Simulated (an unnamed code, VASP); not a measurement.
# Two plane-wave programs on Os

```xyz
1
Lattice="-1.5354 1.5354 1.5354 1.5354 -1.5354 1.5354 1.5354 1.5354 -1.5354" Properties=species:S:1:pos:R:3 pbc="T T T"
Os    0.0000    0.0000    0.0000
```

Alike in both runs: functional r2SCAN; k mesh 20 × 20 × 20; occupations gaussian, width 0.1 eV; no spin polarisation.

The unnamed code relaxed the structure, and its values are those at the end. VASP's run is a single point on that final structure, the one shown.

```csv
,VASP,unnamed code
version,VASP 6.6.1,unnamed code
potentials or method,"VASP PAW PBE potentials, release 64 (Os)","scalar-relativistic, plane waves, PAW"
plane-wave cutoff (eV),520,500
valence electrons in the cell,8,16
```

The unnamed code gave:

```
gap on the k mesh at the Fermi level (eV) : none
pressure (GPa)                            : 0.0
```

Which values does VASP return?

gap on the k mesh at the Fermi level (eV): none; pressure (GPa): 1.2.

VASP's potentials were made for PBE, not for r2SCAN. A gap of «none» marks a metal or a gap that the smearing closes. With one functional, cell and mesh, what is left measures potentials, basis and numerics. VASP's potentials hold 8 valence electrons a cell and the unnamed code's 16, so a difference there can come from the potentials and not from the codes.

Spin-orbit coupling is off throughout.
